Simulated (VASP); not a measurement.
# BeSe3 (Pm-3m) in VASP: notebook

BeSe3 is run at these levels: PBE; tasks: single point, relaxation of cell and atoms.

All numbers are computed with VASP 6.6.1; they aren't measurements. Logs are shortened: lines on timing, memory, paths and dates and some standing lists are left out, and cuts for length are marked.

### Step 1. The cell of the first run

It takes space group Pm-3m (No. 221, cubic). The conventional cell has a = 6.961 Å, b = 6.961 Å, c = 6.961 Å, α = 90.00°, β = 90.00°, γ = 90.00°. Within 3.0 Å of Be (site symmetry m-3m) lie 6 Se at 2.29 Å. Within 3.0 Å of Se (site symmetry 4mm) lie 1 Be at 2.29 Å and 1 Se at 2.37 Å.

The cell was generated, and may not be a known phase.

### Step 2. Single point, PBE

The input, INCAR:

```
SYSTEM = BeSe3
ALGO = Normal
EDIFF = 1E-6
ENCUT = 600
GGA = PE
GGA_COMPAT = .False.
ISIF = 2
ISMEAR = 0
LASPH = .True.
LCHARG = .False.
LREAL = .False.
LWAVE = .False.
NBANDS = 30
NELM = 120
PREC = Accurate
SIGMA = 0.2
```

The input, KPOINTS:

```
k-points
0
Gamma
  3 3 3
  0 0 0
```

The input, POSCAR:

```
BeSe3
1.0
    6.9614752240      0.0000000000      0.0000000000
    0.0000000000      6.9614752240      0.0000000000
    0.0000000000      0.0000000000      6.9614752240
Be Se
2 6
Direct
    0.0000000000      0.0000000000      0.0000000000
    0.5000000000      0.5000000000      0.5000000000
    0.8295886041      0.5000000000      0.5000000000
    0.1704113959      0.5000000000      0.5000000000
    0.5000000000      0.8295886041      0.5000000000
    0.5000000000      0.1704113959      0.5000000000
    0.5000000000      0.5000000000      0.8295886041
    0.5000000000      0.5000000000      0.1704113959
```

Potentials or basis: VASP PAW PBE potentials, release 64 (Be, Se).

Command:

```bash
> cat potpaw_PBE.64/Be/POTCAR potpaw_PBE.64/Se/POTCAR > POTCAR
> mpirun -np 1 vasp_std > vasp.out
```

OUTCAR:

```text
SYSTEM = BeSe3
   EDIFF = 1E-6
   ENCUT = 600
   GGA = PE
   ISIF = 2
   ISMEAR = 0
   LASPH = .True.
   LREAL = .False.
   NELM = 120
   PREC = Accurate

 ion  position               nearest neighbor table
   1  0.000  0.000  0.000-
   2  0.500  0.500  0.500-   3 2.29   4 2.29   5 2.29   6 2.29   7 2.29   8 2.29
   3  0.830  0.500  0.500-   2 2.29   4 2.37
   4  0.170  0.500  0.500-   2 2.29   3 2.37
   5  0.500  0.830  0.500-   2 2.29   6 2.37
   6  0.500  0.170  0.500-   2 2.29   5 2.37
   7  0.500  0.500  0.830-   2 2.29   8 2.37
   8  0.500  0.500  0.170-   2 2.29   7 2.37

  LATTYP: Found a simple cubic cell.
 ALAT       =     6.9614752240

  Lattice vectors:

 A1 = (   6.9614752240,   0.0000000000,   0.0000000000)
 A2 = (   0.0000000000,   6.9614752240,   0.0000000000)
 A3 = (   0.0000000000,   0.0000000000,   6.9614752240)

Analysis of symmetry for initial positions (statically):
=====================================================================
 Subroutine PRICEL returns:
 Original cell was already a primitive cell.

 Routine SETGRP: Setting up the symmetry group for a
 simple cubic supercell.

 Subroutine GETGRP returns: Found 48 space group operations
 (whereof 48 operations were pure point group operations)
 out of a pool of 48 trial point group operations.

The static configuration has the point symmetry O_h .

Analysis of symmetry for dynamics (positions and initial velocities):
=====================================================================
 Subroutine PRICEL returns:
 Original cell was already a primitive cell.

 Routine SETGRP: Setting up the symmetry group for a
 simple cubic supercell.

 Subroutine GETGRP returns: Found 48 space group operations
 (whereof 48 operations were pure point group operations)
 out of a pool of 48 trial point group operations.

The dynamic configuration has the point symmetry O_h .

 Subroutine INISYM returns: Found 48 space group operations
 (whereof 48 operations are pure point group operations),
 and found     1 'primitive' translations

----------------------------------------------------------------------------------------

                                     Primitive cell

  volume of cell :     337.3680

  direct lattice vectors                    reciprocal lattice vectors
     6.961475224  0.000000000  0.000000000     0.143647714  0.000000000  0.000000000
     0.000000000  6.961475224  0.000000000     0.000000000  0.143647714  0.000000000
     0.000000000  0.000000000  6.961475224     0.000000000  0.000000000  0.143647714

  length of vectors
     6.961475224  6.961475224  6.961475224     0.143647714  0.143647714  0.143647714

  position of ions in fractional coordinates (direct lattice)
     0.000000000  0.000000000  0.000000000
     0.500000000  0.500000000  0.500000000
     0.829588604  0.500000000  0.500000000
     0.170411396  0.500000000  0.500000000
     0.500000000  0.829588604  0.500000000
     0.500000000  0.170411396  0.500000000
     0.500000000  0.500000000  0.829588604
     0.500000000  0.500000000  0.170411396

  ion indices of the primitive-cell ions
   primitive index   ion index
                 1           1
                 2           2
                 3           3
                 4           4
                 5           5
                 6           6
                 7           7
                 8           8

----------------------------------------------------------------------------------------

 KPOINTS: k-points

Automatic generation of k-mesh.
 Grid dimensions read from file:
 generate k-points for:    3    3    3

 Generating k-lattice:

  Cartesian coordinates                     Fractional coordinates (reciprocal lattice)
     0.047882571  0.000000000  0.000000000     0.333333333  0.000000000  0.000000000
     0.000000000  0.047882571  0.000000000     0.000000000  0.333333333  0.000000000
     0.000000000  0.000000000  0.047882571     0.000000000  0.000000000  0.333333333

  Length of vectors
     0.047882571  0.047882571  0.047882571

  Shift w.r.t. Gamma in fractional coordinates (k-lattice)
     0.000000000  0.000000000  0.000000000

 Subroutine IBZKPT returns following result:
 ===========================================

 Found      4 irreducible k-points:

 Following reciprocal coordinates:
            Coordinates               Weight
  0.000000  0.000000  0.000000      1.000000
  0.333333  0.000000  0.000000      6.000000
  0.333333  0.333333  0.000000     12.000000
  0.333333  0.333333  0.333333      8.000000
   k-points           NKPTS =      4   k-points in BZ     NKDIM =      4   number of bands    NBANDS=     30
   number of dos      NEDOS =    301   number of ions     NIONS =      8
   total plane-waves  NPLWV = 175616
   dimension x,y,z NGX =    56 NGY =   56 NGZ =   56
   dimension x,y,z NGXF=   112 NGYF=  112 NGZF=  112
   ions per type =               2   6
   NGX,Y,Z   is equivalent  to a cutoff of  13.37, 13.37, 13.37 a.u.
   NGXF,Y,Z  is equivalent  to a cutoff of  26.75, 26.75, 26.75 a.u.
 SYSTEM =  BeSe3
   PREC   = accura    normal or accurate (medium, high low for compatibility)
   ISTART =      0    job   : 0-new  1-cont  2-samecut
   ICHARG =      2    charge: 1-file 2-atom 10-const
   ISPIN  =      1    spin polarized calculation?
   LNONCOLLINEAR =      F non collinear calculations
   LSORBIT =      F    spin-orbit coupling
   LASPH  =      T    aspherical Exc in radial PAW
   ENCUT  =  600.0 eV  44.10 Ry    6.64 a.u.  13.90 13.90 13.90*2*pi/ulx,y,z
   NELM   =    120;   NELMIN=  2; NELMDL= -5     # of ELM steps
   EDIFF  = 0.1E-05   stopping-criterion for ELM
   LREAL  =      F    real-space projection
   EDIFFG = 0.1E-04   stopping-criterion for IOM
   NSW    =      0    number of steps for IOM
   IBRION =     -1    ionic relax: 0-MD 1-quasi-New 2-CG
   NFREE  =      0    steps in history (QN), initial steepest desc. (CG)
   ISIF   =      2    stress and relaxation
   ISYM   =      2    0-nonsym 1-usesym 2-fastsym
   POTIM  = 0.5000    time-step for ionic-motion
   TEBEG  =    0.0;   TEEND  =   0.0 temperature during run
   PSTRESS=    0.0 pullay stress
   NELECT =      40.0000    total number of electrons
   NUPDOWN=      -1.0000    fix difference up-down
   EMIN   =  10.00;   EMAX   =-10.00  energy-range for DOS
   EFERMI =   0.00;   METHOD = LEGACY
   ISMEAR =     0;   SIGMA  =   0.20  broadening in eV -4-tet -1-fermi 0-gaus
   EFERMI_NEDOS =   21; number of points for ismear=-14 and -15
   IALGO  =     38    algorithm
   IMIX   =      4    mixing-type and parameters
     AMIX     =   0.40;   BMIX     =  1.00
     AMIX_MAG =   1.60;   BMIX_MAG =  1.00
  volume/ion in A,a.u.               =      42.17       284.58
  Fermi-wavevector in a.u.,A,eV,Ry     =   0.804255  1.519821  8.800594  0.646825
  Thomas-Fermi vector in A             =   1.912276
   LORBIT       =      0    0 simple, 1 ext, 2 COOP (PROOUT), +10 PAW based schemes
   GGA     = PE    functional components
   LHFCALC =     F    Hartree Fock is set to
   AEXX    =    0.0000 exact exchange contribution
   IVDW    =     0    specifies the selected vdW correction
   LEPSILON=     F    determine dielectric tensor
   LRPA    =     F    only Hartree local field effects (RPA)
 non-spin polarized calculation
 Gauss-broadening in eV      SIGMA  =   0.20
  energy-cutoff  :      600.00
  volume of cell :      337.37
 maximum number of plane-waves:     11269
 NGX is ok and might be reduce to    56

 number of electron      39.9999995 magnetization

 Free energy of the ion-electron system (eV)
  ---------------------------------------------------
  ext. energy  EPLUGINS =         0.00000000
  ---------------------------------------------------
  free energy    TOTEN  =       -21.16378166 eV

  energy without entropy =      -20.92530241  energy(sigma->0) =      -21.04454203

 E-fermi :  -0.8186     XC(G=0):  -6.2509

 val. band max:       -1.1107536674   @ k =   0.3333   0.3333   0.3333
 cond. band min:      -0.7989599562   @ k =   0.3333   0.3333   0.0000
 fundamental gap:      0.3117937112
 Fermi energy:        -0.8186061530

 k-point     1 :       0.0000    0.0000    0.0000
  band No.  band energies     occupation
      1     -15.6232      2.00000
      2     -14.5473      2.00000
      3     -14.5473      2.00000
      4     -12.6227      2.00000
      5     -12.6227      2.00000
      6     -12.6227      2.00000
[... 22 lines left out ...]
     29       3.0725      0.00000
     30       4.5693      0.00000

 k-point     2 :       0.3333    0.0000    0.0000
  band No.  band energies     occupation
      1     -15.4889      2.00000
      2     -14.8028      2.00000
      3     -14.5472      2.00000
      4     -12.6212      2.00000
      5     -12.6212      2.00000
      6     -12.5036      2.00000
[... 22 lines left out ...]
     29       3.9185      0.00000
     30       5.0733      0.00000

 k-point     3 :       0.3333    0.3333    0.0000
  band No.  band energies     occupation
      1     -15.3396      2.00000
      2     -14.8325      2.00000
      3     -14.7380      2.00000
      4     -13.0188      2.00000
      5     -12.6198      2.00000
      6     -11.9468      2.00000
[... 22 lines left out ...]
     29       4.3482      0.00000
     30       5.3742      0.00000

 k-point     4 :       0.3333    0.3333    0.3333
  band No.  band energies     occupation
      1     -15.1889      2.00000
      2     -14.8321      2.00000
      3     -14.8321      2.00000
      4     -13.6106      2.00000
      5     -11.9462      2.00000
      6     -11.9462      2.00000
[... 22 lines left out ...]
     29       4.5168      0.00000
     30       5.4058      0.00000

------------------------ aborting loop because EDIFF is reached ----------------------------------------

  FORCE on cell =-STRESS in cart. coord.  units (eV):
  Direction    XX          YY          ZZ          XY          YZ          ZX
  --------------------------------------------------------------------------------------
  -------------------------------------------------------------------------------------
  Total        1.1591640      1.1591640      1.1591640      0.0000000     -0.0000000      0.0000000
  in kB        5.5049278      5.5049278      5.5049278      0.0000000     -0.0000000      0.0000000
  external PRESSURE =       5.5049278 kB  Pullay stress =       0.0000000 kB

 VOLUME and BASIS-vectors are now :
 -----------------------------------------------------------------------------
  energy-cutoff  :      600.00
  volume of cell :      337.37
      direct lattice vectors                 reciprocal lattice vectors
     6.961475224  0.000000000  0.000000000     0.143647714  0.000000000  0.000000000
     0.000000000  6.961475224  0.000000000     0.000000000  0.143647714  0.000000000
     0.000000000  0.000000000  6.961475224     0.000000000  0.000000000  0.143647714

 POSITION                                       TOTAL-FORCE (eV/Angst)
 -----------------------------------------------------------------------------------
      0.00000      0.00000      0.00000        -0.000000      0.000000     -0.000000
      3.48074      3.48074      3.48074        -0.000000      0.000000     -0.000000
      5.77516      3.48074      3.48074         0.042304      0.000000     -0.000000
      1.18631      3.48074      3.48074        -0.042304     -0.000000     -0.000000
      3.48074      5.77516      3.48074        -0.000000      0.042304     -0.000000
      3.48074      1.18631      3.48074        -0.000000     -0.042304     -0.000000
      3.48074      3.48074      5.77516        -0.000000     -0.000000      0.042304
      3.48074      3.48074      1.18631        -0.000000      0.000000     -0.042304
 -----------------------------------------------------------------------------------
    total drift:                                0.000000     -0.000000     -0.000000

  FREE ENERGIE OF THE ION-ELECTRON SYSTEM (eV)
  ---------------------------------------------------
  free  energy   TOTEN  =       -21.1637816603 eV

  energy  without entropy=      -20.9253024056  energy(sigma->0) =      -21.04454203
```

Wall time 74 s (1 thread of Intel Xeon (Emerald Rapids), shared host); peak memory 0.42 GiB.

Results:

* Free energy: -21.1638 eV
* Pressure: 0.6 GPa
* Largest force: 0.042 eV/Å
* Band gap on the k mesh: zero (bands 20 and 21 overlap by 0.01 eV)

Forces in eV/Å, atoms in the order of the input:
```
Be   0.000  0.000  0.000
Be   0.000  0.000  0.000
Se   0.042  0.000  0.000
Se  -0.042  0.000  0.000
Se   0.000  0.042  0.000
Se   0.000 -0.042  0.000
Se   0.000  0.000  0.042
Se   0.000  0.000 -0.042
```

Levels at points of the mesh, in eV from the Fermi level:
```csv
k point,band 15,band 16,band 17,band 18,band 19,band 20,band 21,band 22,band 23,band 24
"(0.00, 0.00, 0.00)",-2.25,-2.21,-2.21,-2.21,-0.52,0.06,0.06,0.06,1.22,1.22
```

Caveat: semilocal functionals underestimate gaps, and a narrow one can read as zero.

### Step 3. Relaxation of cell and atoms, PBE

The input, INCAR:

```
PREC     = Accurate       # precision mode
ENCUT    = 600            # plane-wave cutoff, eV
EDIFF    = 1E-7           # SCF threshold, eV
ISMEAR   = 0              # smearing method
SIGMA    = 0.2            # smearing width, eV
LREAL    = F              # projectors in reciprocal space
LASPH    = T              # aspherical terms in the spheres
NELM     = 120            # most SCF steps
ALGO     = Normal         # electronic algorithm
ISIF     = 3              # what is computed and relaxed
LWAVE    = F              # write WAVECAR
LCHARG   = F              # write CHGCAR
GGA      = PE             # functional
IBRION   = 2              # ionic algorithm
NSW      = 36             # ionic steps
EDIFFG   = -0.08          # ionic threshold
GGA_COMPAT= F            
NELMIN   = 4
```

The input, KPOINTS:

```
regular mesh
0
Gamma
  4 4 4
```

The input, POSCAR:

```
BeSe3
1.0
    4.6319797400      0.0000000000      0.0000000000
    0.0000000000      4.6319797400      0.0000000000
    0.0000000000      0.0000000000      4.6319797400
Be Se
1 3
Direct
    0.0000000000      0.0000000000      0.0000000000
    0.0000000000      0.5000000000      0.5000000000
    0.5000000000      0.0000000000      0.5000000000
    0.5000000000      0.5000000000      0.0000000000
```

Potentials or basis: VASP PAW PBE potentials, release 64 (Be, Se).

Command:

```bash
> cat potpaw_PBE.64/Be/POTCAR potpaw_PBE.64/Se/POTCAR > POTCAR
> mpirun -np 1 vasp_std > vasp.out
```

Run time: 62 s. Hardware: 1 thread of Intel Xeon 8481C, shared host; peak memory 0.25 GiB.

It converged, with:

- Free energy: -10.9534 eV
- Relaxed volume: 18.75 Å³/atom
- Relaxed cell: a = 4.217 Å, b = 4.217 Å, c = 4.217 Å, α = 90.00°, β = 90.00°, γ = 90.00°
- Space group after relaxing (to 0.1 Å): Pm-3m (No. 221)
- Energy gained by relaxing: 245.4 meV/atom
- Ionic steps: 3
- Pressure after relaxing: -0.4 GPa
- Band gap on the k mesh: zero (bands 10 and 11 overlap by 2.36 eV)

Step by step:
```tsv
step	energy change (eV)	largest force (eV/Å)	pressure (GPa)	volume (Å³)
1	0.0000	0.0000	-9.89	99.38
2	-0.9369	0.0000	-3.15	78.92
3	-0.9815	0.0000	-0.36	75.00
```

Final structure:
```
Be Se
1.0
     4.21709    0.00000    0.00000
     0.00000    4.21709    0.00000
     0.00000    0.00000    4.21709
Be Se
1 3
Direct
  0.00000 0.00000 0.00000
  0.00000 0.50000 0.50000
  0.50000 0.00000 0.50000
  0.50000 0.50000 0.00000
```

Levels at points of the mesh, in eV from the Fermi level:
```
           k point  band 7  band 8  band 9  band 10  band 11  band 12  band 13  band 14
(0.00, 0.00, 0.00)   -1.62   -0.97   -0.97    -0.97     0.78     0.78     0.78     5.98
(0.50, 0.00, 0.00)   -3.24   -3.24   -2.47    -2.30     0.65     0.65     2.02     2.69
(0.50, 0.50, 0.00)   -3.10   -2.91   -2.62    -2.62     1.29     1.51     1.58     1.81
(0.50, 0.50, 0.50)   -6.44   -2.42    1.76     1.76     1.93     1.93     1.93     6.05
```

Caveat: the volume moved by over 15 % at a fixed basis, so the end points are rough.

The gap in the log of VASP goes by the Fermi energy; the results here count the filled bands.